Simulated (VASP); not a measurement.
# Cr (P6_3/mmc) in VASP: settings compared, part 2 of 2

VASP 6.6.1.

### 3 Relaxation of cell and atoms, BLYP+D4, collinear spin, ferromagnetic start

File INCAR:

```
PREC = Accurate
ENCUT = 600
EDIFF = 1E-7
ISMEAR = -1
SIGMA = 0.05
LREAL = False
LASPH = True
NELM = 150
ALGO = Normal
ISIF = 3
LWAVE = False
LCHARG = False
ISPIN = 2
MAGMOM = 3 3
LORBIT = 11
LMAXMIX = 4
GGA = B5
ALDAX = 1.0
AGGAX = 1.0
AGGAC = 1.0
ALDAC = 0.0
IVDW = 13
VDW_S6 = 1.0
VDW_S8 = 2.34076671
VDW_A1 = 0.44488865
VDW_A2 = 4.0933009
IBRION = 2
NSW = 60
EDIFFG = -0.01
```

File KPOINTS:

```
regular mesh
0
Gamma
  11 11 6
```

File POSCAR:

```
Cr
1.0
    2.7140000000      0.0000000000      0.0000000000
   -1.3570000000      2.3503929459      0.0000000000
    0.0000000000      0.0000000000      4.4100000000
Cr
2
Direct
    0.6666666667      0.3333333333      0.7500000000
    0.3333333333      0.6666666667      0.2500000000
```

Potentials or basis: VASP PAW PBE potentials, release 64 (Cr_pv).

The run is started by

```sh
> cat potpaw_PBE.64/Cr_pv/POTCAR > POTCAR
> mpirun -np 1 vasp_std > vasp.out
```

OUTCAR:

```text
PREC = Accurate
   ENCUT = 600
   EDIFF = 1E-7
   ISMEAR = -1
   LREAL = False
   LASPH = True
   NELM = 150
   ISIF = 3
   ISPIN = 2
   LORBIT = 11
   GGA = B5
   IVDW = 13
   IBRION = 2
   NSW = 60
   EDIFFG = -0.01

 ion  position               nearest neighbor table
   1  0.667  0.333  0.750-   2 2.71   2 2.71   2 2.71   2 2.71   2 2.71   2 2.71
   2  0.333  0.667  0.250-   1 2.71   1 2.71   1 2.71   1 2.71   1 2.71   1 2.71

  LATTYP: Found a hexagonal cell.
 ALAT       =     2.7140000000
 C/A-ratio  =     1.6249078850

  Lattice vectors:

 A1 = (   2.7140000000,   0.0000000000,   0.0000000000)
 A2 = (  -1.3570000000,   2.3503929459,   0.0000000000)
 A3 = (   0.0000000000,   0.0000000000,   4.4100000000)

Analysis of symmetry for initial positions (statically):
[... 1474 lines left out ...]
 Free energy of the ion-electron system (eV)
  ---------------------------------------------------
  ext. energy  EPLUGINS =         0.00000000
  ---------------------------------------------------
  free energy    TOTEN  =       -15.88488430 eV

  energy without entropy =      -15.86329690  energy(sigma->0) =      -15.87409060

 E-fermi :  11.1033     XC(G=0): -12.9870

 val. band max:       11.0434676372   @ k =   0.0909  -0.0000   0.3333
 cond. band min:      11.1073486645   @ k =   0.3636   0.2727   0.0000
 fundamental gap:      0.0638810273
 Fermi energy:        11.1033151083

 spin component 1

 k-point     1 :       0.0000    0.0000    0.0000
  band No.  band energies     occupation
      1     -32.0598      1.00000
      2     -31.3691      1.00000
      3     -31.1647      1.00000
      4     -31.1647      1.00000
      5     -31.1010      1.00000
      6     -31.1010      1.00000
[... 1084 lines left out ...]
  FREE ENERGIE OF THE ION-ELECTRON SYSTEM (eV)
  ---------------------------------------------------
  free  energy   TOTEN  =       -17.5938569664 eV

  energy  without entropy=      -17.5722695682  energy(sigma->0) =      -17.58306327

 reached required accuracy - stopping structural energy minimisation

 total charge

# of ion       s       p       d       tot
------------------------------------------
    1        0.413   6.369   4.293  11.076
    2        0.413   6.369   4.293  11.076
--------------------------------------------------
tot          0.827  12.739   8.586  22.152

 magnetization (x)

# of ion       s       p       d       tot
------------------------------------------
    1        0.000   0.000   0.000   0.000
    2        0.000   0.000   0.000   0.000
--------------------------------------------------
tot          0.000   0.000   0.000   0.000
```

OSZICAR:

```text
N       E                     dE             d eps       ncg     rms          rms(c)
DAV:   1     0.260347580944E+03    0.26035E+03   -0.15322E+04  4864   0.165E+03
[... 158 lines left out ...]
DAV:   1    -0.158859537298E+02    0.72606E-04   -0.30505E-02  4882   0.163E+00    0.244E-01
DAV:   2    -0.158850458121E+02    0.90792E-03   -0.22402E-03  4979   0.522E-01    0.871E-02
DAV:   3    -0.158848942208E+02    0.15159E-03   -0.28377E-04  6276   0.112E-01    0.246E-02
DAV:   4    -0.158848870618E+02    0.71589E-05   -0.20671E-05  5953   0.416E-02    0.143E-02
DAV:   5    -0.158848845833E+02    0.24785E-05   -0.25096E-06  6297   0.188E-02    0.408E-03
DAV:   6    -0.158848843675E+02    0.21582E-06   -0.84953E-08  3090   0.286E-03    0.136E-03
DAV:   7    -0.158848843019E+02    0.65575E-07   -0.22654E-08  2552   0.187E-03
  14 F= -.17593857E+02 E0= -.17583063E+02  d E =-.517814E-03  mag=    -0.0000
```

CONTCAR:

```text
Cr
   1.00000000000000
     2.4652977806684269   -0.0000000000000000    0.0000000000000000
    -1.2326488903342134    2.1350105059734861    0.0000000000000000
    -0.0000000000000000   -0.0000000000000000    4.4532503734286903
  Cr
     2
Direct
     0.6666666667000030    0.3333333332999970    0.7500000000000000
     0.3333333332999970    0.6666666667000030    0.2500000000000000

  0.00000000E+00  0.00000000E+00  0.00000000E+00
  0.00000000E+00  0.00000000E+00  0.00000000E+00
```

Run time: 6 min. Hardware: 1 thread of Intel Xeon 6975P-C (Granite Rapids), shared host; peak memory 0.23 GiB.

What came out:

```yaml
Free_energy: -17.5939 eV
Relaxed_volume: 11.72 Å³/atom
Relaxed_cell: a = 2.465 Å, b = 2.465 Å, c = 4.453 Å, α = 90.00°, β = 90.00°, γ = 120.00°
Space_group_after_relaxing_to_0.1_Å: P6_3/mmc (No. 194)
Energy_gained_by_relaxing: 310.6 meV/atom
Ionic_steps: 14
Pressure_after_relaxing: 0.0 GPa
Band_gap_on_the_k_mesh: zero (filled and empty bands overlap)
Net_moment: 0.00 μB per cell
Valence_electrons_inside_the_program's_atomic_spheres: Cr 11.08
Dispersion_energy_per_atom: -0.854 eV
```

The path:
| step | energy change (eV) | largest force (eV/Å) | pressure (GPa) | volume (Å³) |
| --- | --- | --- | --- | --- |
| 1 | 0.0000 | 0.0000 | -28.48 | 28.13 |
| 2 | 0.2659 | 0.0000 | 73.64 | 19.13 |
| 3 | -0.5338 | 0.0000 | -1.12 | 23.46 |
| 4 | -0.5346 | 0.0000 | 0.22 | 23.33 |
| 5 | -0.5346 | 0.0000 | 1.16 | 23.24 |
| 6 | -0.5894 | 0.0000 | 2.90 | 23.10 |
| 7 | -0.4626 | 0.0000 | 14.52 | 22.50 |
| 8 | -0.6102 | 0.0000 | 4.54 | 22.98 |
| 9 | -0.6121 | 0.0000 | 5.55 | 22.92 |
| 10 | -0.5938 | 0.0000 | -7.35 | 24.29 |
| 11 | -0.6206 | 0.0000 | 0.47 | 23.41 |
| 12 | -0.6206 | 0.0000 | 0.58 | 23.40 |
| 13 | -0.6210 | 0.0000 | -0.21 | 23.46 |
| 14 | -0.6211 | 0.0000 | 0.01 | 23.44 |

Final structure:
```yaml
crystal:
  lattice:
    - [2.46530, 0.00000, 0.00000]
    - [-1.23265, 2.13501, 0.00000]
    - [0.00000, 0.00000, 4.45325]
  atoms:
    - { symbol: Cr, position: [0.66667, 0.33333, 0.75000] }
    - { symbol: Cr, position: [0.33333, 0.66667, 0.25000] }
```

Levels at points of the mesh, in eV from the Fermi level:
Spin up:
| k point | band 10 | band 11 | band 12 | band 13 | band 14 | band 15 |
| --- | --- | --- | --- | --- | --- | --- |
| (0.00, 0.00, 0.00) | -0.40 | -0.40 | -0.08 | -0.08 | -0.07 | 1.09 |
| (0.00, 0.00, 0.50) | -1.71 | -0.37 | -0.37 | -0.37 | -0.37 | 1.79 |
Spin down:
```tsv
k point	band 8	band 9	band 10	band 11	band 12	band 13	band 14	band 15	band 16	band 17
(0.00, 0.00, 0.00)	-4.10	-1.39	-0.40	-0.40	-0.08	-0.08	-0.07	1.09	1.09	2.19
(0.00, 0.00, 0.50)	-5.50	-1.71	-1.71	-0.37	-0.37	-0.37	-0.37	1.79	1.79	1.79
```

Caveat: the volume moved by over 15 % at a fixed basis, so the end points are rough; the moments typed at the start vanished in this run; the PAW data sets were made with another functional, which shifts forces and pressure a little.

### 4 Single point, PBEsol

File INCAR:

```
SYSTEM = Cr
PREC     = Accurate       ! precision mode
ENCUT    = 520            ! plane-wave cutoff, eV
EDIFF    = 1E-6           ! SCF threshold, eV
ISMEAR   = -1             ! smearing method
SIGMA    = 0.05           ! smearing width, eV
LREAL    = .False.        ! projectors in reciprocal space
LASPH    = .True.         ! aspherical terms in the spheres
NELM     = 100            ! most SCF steps
ALGO     = Normal         ! electronic algorithm
ISIF     = 2              ! what is computed and relaxed
LWAVE    = .False.        ! write WAVECAR
LCHARG   = .True.         ! write CHGCAR
GGA      = PS             ! functional
LELF     = .True.         ! ELF
LVHAR    = .True.       
NBANDS   = 19             ! bands
```

File KPOINTS:

```
Automatic mesh
0
Gamma
  11 11 6
  0 0 0
```

POSCAR is that of step 3.

The run is started by

```sh
> cat potpaw_PBE.64/Cr_pv/POTCAR > POTCAR
> mpirun -np 1 vasp_std > vasp.out
```

It took 12 s on 1 thread of Intel Xeon 6975P-C (Granite Rapids), shared host; peak memory 0.15 GiB.

The run converged. Its results:

| Property | Result |
| --- | --- |
| Free energy | -18.8966 eV |
| Pressure | -34.2 GPa |
| Band gap on the k mesh | zero (bands 12 and 13 overlap by 0.99 eV) |

Stress tensor (GPa, compression positive):
```
-37.37   0.00   0.00
  0.00 -37.37   0.00
  0.00   0.00 -27.70
```

Levels at points of the mesh, in eV from the Fermi level:
| k point | band 10 | band 11 | band 12 | band 13 | band 14 | band 15 |
| --- | --- | --- | --- | --- | --- | --- |
| (0.00, 0.00, 0.00) | -0.30 | -0.30 | 0.08 | 0.08 | 0.54 | 0.54 |
| (0.00, 0.00, 0.50) | -0.84 | -0.36 | -0.36 | -0.36 | -0.36 | 1.44 |

Caveat: the stress differs along the axes, from -37 to -28 GPa; the PAW data sets were made with another functional, which shifts forces and pressure a little; the run has no spin polarisation.

### 5 Single point, PBEsol, collinear spin, ferrimagnetic start

File INCAR:

```
PREC     = Accurate       # precision mode
ENCUT    = 520            # plane-wave cutoff, eV
EDIFF    = 1E-6           # SCF threshold, eV
ISMEAR   = -1             # smearing method
SIGMA    = 0.05           # smearing width, eV
LREAL    = False          # projectors in reciprocal space
LASPH    = True           # aspherical terms in the spheres
NELM     = 150            # most SCF steps
ALGO     = Fast           # electronic algorithm
ISIF     = 2              # what is computed and relaxed
LWAVE    = False          # write WAVECAR
LCHARG   = False          # write CHGCAR
ISPIN    = 2              # spin polarisation
MAGMOM   = 3 -1.5         # initial moments
LORBIT   = 11             # projections on sites
LMAXMIX  = 4              # l up to which the mixer works
GGA      = PS             # functional
NBANDS   = 23             # bands
```

File KPOINTS:

```
Automatic mesh
0
Gamma
  11 11 6
```

POSCAR is that of step 4.

Potentials or basis: VASP PAW PBE potentials, release 64 (Cr_pv).

The run is started by

```sh
> cat potpaw_PBE.64/Cr_pv/POTCAR > POTCAR
> mpirun -np 1 vasp_std > vasp.out
```

OUTCAR:

```text
PREC = Accurate
   ENCUT = 520
   EDIFF = 1E-6
   ISMEAR = -1
   LREAL = False
   LASPH = True
   NELM = 150
   ISIF = 2
   ISPIN = 2
   LORBIT = 11
   GGA = PS

 ion  position               nearest neighbor table
   1  0.667  0.333  0.750-   2 2.71   2 2.71   2 2.71   2 2.71   2 2.71   2 2.71
   2  0.333  0.667  0.250-   1 2.71   1 2.71   1 2.71   1 2.71   1 2.71   1 2.71

  LATTYP: Found a hexagonal cell.
 ALAT       =     2.7140000000
 C/A-ratio  =     1.6249078850

  Lattice vectors:

 A1 = (   2.7140000000,   0.0000000000,   0.0000000000)
 A2 = (  -1.3570000000,   2.3503929459,   0.0000000000)
 A3 = (   0.0000000000,   0.0000000000,   4.4100000000)

Analysis of symmetry for initial positions (statically):
=====================================================================
 Subroutine PRICEL returns:
 Original cell was already a primitive cell.

 Routine SETGRP: Setting up the symmetry group for a
 hexagonal supercell.

 Subroutine GETGRP returns: Found 24 space group operations
 (whereof 12 operations were pure point group operations)
 out of a pool of 24 trial point group operations.

The static configuration has the point symmetry D_3d.
 The point group associated with its full space group is D_6h.

Analysis of symmetry for dynamics (positions and initial velocities):
=====================================================================
 Subroutine PRICEL returns:
 Original cell was already a primitive cell.

 Routine SETGRP: Setting up the symmetry group for a
 hexagonal supercell.

 Subroutine GETGRP returns: Found 24 space group operations
 (whereof 12 operations were pure point group operations)
 out of a pool of 24 trial point group operations.

The dynamic configuration has the point symmetry D_3d.
 The point group associated with its full space group is D_6h.

Analysis of structural, dynamic, and magnetic symmetry:
[... 153 lines left out ...]
  ---------------------------------------------------
  ext. energy  EPLUGINS =         0.00000000
  ---------------------------------------------------
  free energy    TOTEN  =       -18.91378992 eV

  energy without entropy =      -18.87924998  energy(sigma->0) =      -18.89651995

 E-fermi :   8.1357     XC(G=0): -12.6927

 val. band max:        8.1303150596   @ k =   0.0000   0.0000   0.1667
 cond. band min:       8.1359030513   @ k =   0.4545  -0.0000   0.0000
 fundamental gap:      0.0055879917
 Fermi energy:         8.1357162342

 spin component 1

 k-point     1 :       0.0000    0.0000    0.0000
  band No.  band energies     occupation
      1     -35.1551      1.00000
      2     -34.8042      1.00000
      3     -34.8042      1.00000
      4     -34.7374      1.00000
      5     -34.7374      1.00000
      6     -34.6647      1.00000
[... 613 lines left out ...]
     22      21.0993      0.00000
     23      22.9837      0.00000

 [... further k-points ...]

 spin component 2

 k-point     1 :       0.0000    0.0000    0.0000
  band No.  band energies     occupation
      1     -34.4303      1.00000
      2     -34.0094      1.00000
      3     -34.0094      1.00000
      4     -33.9415      1.00000
      5     -33.9415      1.00000
      6     -33.9303      1.00000
[... 613 lines left out ...]
     22      21.5278      0.00000
     23      23.3988      0.00000

 [... further k-points ...]

------------------------ aborting loop because EDIFF is reached ----------------------------------------

  FORCE on cell =-STRESS in cart. coord.  units (eV):
  Direction    XX          YY          ZZ          XY          YZ          ZX
  --------------------------------------------------------------------------------------
  -------------------------------------------------------------------------------------
  Total       -5.9153867     -5.9153867     -5.1491270      0.0000000      0.0000000     -0.0000000
  in kB     -336.9029510   -336.9029510   -293.2616519      0.0000000      0.0000000     -0.0000000
  external PRESSURE =    -322.3558513 kB  Pullay stress =       0.0000000 kB

 VOLUME and BASIS-vectors are now :
 -----------------------------------------------------------------------------
  energy-cutoff  :      520.00
  volume of cell :       28.13
      direct lattice vectors                 reciprocal lattice vectors
     2.714000000  0.000000000  0.000000000     0.368459838  0.212730387  0.000000000
    -1.357000000  2.350392946  0.000000000     0.000000000  0.425460773  0.000000000
     0.000000000  0.000000000  4.410000000     0.000000000  0.000000000  0.226757370

 POSITION                                       TOTAL-FORCE (eV/Angst)
 -----------------------------------------------------------------------------------
      1.35700      0.78346      3.30750         0.000000     -0.000000     -0.000000
     -0.00000      1.56693      1.10250        -0.000000      0.000000      0.000000
 -----------------------------------------------------------------------------------
    total drift:                               -0.000000      0.000000     -0.000000

  FREE ENERGIE OF THE ION-ELECTRON SYSTEM (eV)
  ---------------------------------------------------
  free  energy   TOTEN  =       -18.9137899178 eV

  energy  without entropy=      -18.8792499783  energy(sigma->0) =      -18.89651995

 total charge

# of ion       s       p       d       tot
------------------------------------------
    1        0.376   6.281   4.055  10.712
    2        0.376   6.281   4.055  10.712
--------------------------------------------------
tot          0.752  12.563   8.110  21.424

 magnetization (x)

# of ion       s       p       d       tot
------------------------------------------
    1        0.001   0.022   0.755   0.778
    2        0.001   0.022   0.757   0.780
--------------------------------------------------
tot          0.002   0.045   1.512   1.558
```

OSZICAR:

```text
N       E                     dE             d eps       ncg     rms          rms(c)
DAV:   1     0.240223285836E+03    0.24022E+03   -0.13677E+04  5896   0.122E+03
DAV:   2    -0.142339787611E+02   -0.25446E+03   -0.24643E+03  6000   0.372E+02
DAV:   3    -0.219450299777E+02   -0.77111E+01   -0.76607E+01  7316   0.773E+01
[... 22 lines left out ...]
RMM:  26    -0.189137899499E+02   -0.66523E-04   -0.41965E-04  9088   0.120E-01    0.542E-02
RMM:  27    -0.189137262136E+02    0.63736E-04   -0.28199E-04  8830   0.878E-02    0.815E-02
RMM:  28    -0.189137788458E+02   -0.52632E-04   -0.18459E-04  8167   0.832E-02    0.263E-02
RMM:  29    -0.189137867391E+02   -0.78933E-05   -0.19918E-05  6448   0.276E-02    0.140E-02
RMM:  30    -0.189137889317E+02   -0.21926E-05   -0.63130E-06  5813   0.147E-02    0.759E-03
RMM:  31    -0.189137899178E+02   -0.98616E-06   -0.59508E-06  5755   0.145E-02
   1 F= -.18913790E+02 E0= -.18896520E+02  d E =-.345399E-01  mag=     1.6856
```

stdout:

```text
POSCAR found type information on POSCAR Cr
 POSCAR found :  1 types and       2 ions
 scaLAPACK will be used
 -----------------------------------------------------------------------------
|                                                                             |
|                                                                             |
|     You enforced a specific xc type in the INCAR file but a different       |
|     I HOPE YOU KNOW WHAT YOU ARE DOING!                                     |
|                                                                             |
 -----------------------------------------------------------------------------

 LDA part: xc-table for (Slater+PW92), standard interpolation
 POSCAR, INCAR and KPOINTS ok, starting setup
 FFT: planning ... GRIDC
 FFT: planning ... GRID_SOFT
 FFT: planning ... GRID
 WAVECAR not read
 entering main loop
```

It took 81 s on 1 thread of Intel Xeon 6975P-C (Granite Rapids), shared host; peak memory 0.18 GiB.

Results:

* Free energy: -18.9138 eV
* Pressure: -32.2 GPa
* Net moment: 1.69 μB per cell
* Site moments: Cr +0.78 μB
* Valence electrons inside the program's atomic spheres: Cr 10.71

Caveat: the cell stands under tension; an empty level that is flat over the whole mesh can mark a ghost state of the potentials, or a narrow d or f band; the PAW data sets were made with another functional, which shifts forces and pressure a little.

### 6 Overview

```tsv
level	spin	cutoff (eV)	smearing	tolerance level	purpose	dipole correction	gap on the mesh (eV)	pressure (GPa)	moment (μB)
PBE	collinear, antiferromagnetic start	400	methfessel-paxton 0.1 eV	standard	a run that is hard to end	-	none	-12.2	0.00
PBEsol	off	520	fermi-dirac 0.05 eV	-	-	no	none	-34.2	-
PBEsol	collinear, ferrimagnetic start	520	fermi-dirac 0.05 eV	-	-	no	none	-32.2	1.69
```

Alike in all rows: task single point; potentials or basis VASP PAW PBE potentials, release 64 (Cr_pv); cell as given; k mesh 11 × 11 × 6.

The pressure there spans -34.2 GPa (PBEsol) to -12.2 GPa (PBE); a positive pressure means that this level wants a larger cell, a negative one a smaller.

Caveats: the PAW data sets were made with another functional, which shifts forces and pressure a little (at least some runs); the stress differs along the axes, from -25 to -6 GPa (at least some runs); the antiferromagnetic order is the one typed at the start, and another may lie lower (at least some runs); the stress differs along the axes, from -37 to -28 GPa (at least some runs); the cell stands under tension (at least some runs); an empty level that is flat over the whole mesh can mark a ghost state of the potentials, or a narrow d or f band (at least some runs).

Total energies depend on the potentials used, so only differences within one code and one set of settings carry meaning.

The gap in the log of VASP goes by the Fermi energy; the results here count the filled bands.